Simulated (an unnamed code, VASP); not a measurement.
## Bi in VASP and in the unnamed code

File INCAR:

```
SYSTEM = Bi
PREC = Accurate
ENCUT = 520
EDIFF = 1E-7
ISMEAR = 0
SIGMA = 0.15
LREAL = .FALSE.
LASPH = .TRUE.
NELM = 80
ALGO = Fast
ISIF = 2
LWAVE = .FALSE.
LCHARG = .FALSE.
GGA = PE
NBANDS = 22
```

Contents of KPOINTS:

```
Automatic mesh
0
G
  12 12 12
  0 0 0
```

Contents of POSCAR:

```
Bi
1.0
    2.3995311878      1.3853699772      3.5479918655
   -2.3995311878      1.3853699772      3.5479918655
    0.0000000000     -2.7707399544      3.5479918655
Bi
2
Direct
    0.2338900000      0.2338900000      0.2338900000
    0.7661100000      0.7661100000      0.7661100000
```

Input for the unnamed code:

```yaml
crystal:
  lattice:
    - [2.3995311878, 1.3853699772, 3.5479918655]
    - [-2.3995311878, 1.3853699772, 3.5479918655]
    - [0.0, -2.7707399544, 3.5479918655]
  atoms:
    - { symbol: Bi, position: [0.23389, 0.23389, 0.23389] }
    - { symbol: Bi, position: [0.76611, 0.76611, 0.76611] }
basis:
  ecutwfc: 420
kpoints:
  mp_grid: { grid: [12, 12, 12] }
hamiltonian:
  xc: pbe
scf:
  occupations: { method: gaussian, width: 0.15 }
output:
  forces: true
  stress: true
  eigenvalues: true
  write_density: true
  write_potential: true
  elf: true
  volumetric_format: npy
```

Alike in both runs: task single point; functional PBE; k mesh 12 × 12 × 12; occupations gaussian, width 0.15 eV; no spin polarisation.

|  | VASP | unnamed code |
| --- | --- | --- |
| version | VASP 6.6.1 | unnamed code |
| potentials or method | VASP PAW PBE potentials, release 64 (Bi_d) | scalar-relativistic, plane waves, PAW |
| plane-wave cutoff (eV) | 520 | 420 |
| valence electrons in the cell | 30 | 30 |

The unnamed code gave:

* gap on the k mesh at the Fermi level (eV): none
* pressure (GPa): 0.8
* traceless stress, the component that is largest in VASP (GPa): 2.18
* rms of the force components (eV/Å): 0.173

Task: What did VASP give for the same quantities?

Result: gap on the k mesh at the Fermi level (eV): none; pressure (GPa): 0.8; traceless stress, the component that is largest in VASP (GPa): 2.16; rms of the force components (eV/Å): 0.176.

Atom by atom the forces differ by 0.003 eV/Å (rms over components). A gap of «none» marks a metal or a gap that the smearing closes.

Spin-orbit coupling is off throughout.

Time and hardware:

- unnamed code: 14 s of wall time on 1 thread of an Arm Neoverse V2, started by `dft run input.yaml --threads 1 --pin off --max-ram 2560MiB --backend cpu --events-out ev --progress --plain --runs-dir out`.

Each time is that of a single run on a shared host, so it is rough. A run may also have computed things that aren't shown. The unnamed code was a development build.
